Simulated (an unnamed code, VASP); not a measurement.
## Hf in VASP and in the unnamed code

```xyz
1
Lattice="2.9327 0.0000 0.0000 0.0000 2.9327 0.0000 0.0000 0.0000 2.9327" Properties=species:S:1:pos:R:3 pbc="T T T"
Hf    0.0000    0.0000    0.0000
```

Alike in both runs: task single point; functional LDA; k mesh 13 × 13 × 13; occupations fermi-dirac, width 0.1 eV; no spin polarisation.

|  | VASP | unnamed code |
| --- | --- | --- |
| version | VASP 6.6.1 | unnamed code |
| potentials or method | VASP PAW LDA potentials, release 64 (Hf_pv), cutoff 520 eV | plane waves (420 eV) with PAW, scalar-relativistic |
| valence electrons in the cell | 10 | 26 |

|  | VASP | unnamed code | unnamed code less VASP |
| --- | --- | --- | --- |
| pressure (GPa) | -7.9 | -7.9 | +0.04 |

LDA's correlation is that of Perdew and Zunger in VASP and of Perdew and Wang (1992) in the unnamed code. VASP's potentials hold 10 valence electrons a cell and the unnamed code's 26, so a difference there can come from the potentials and not from the codes.

Spin-orbit coupling is off throughout.
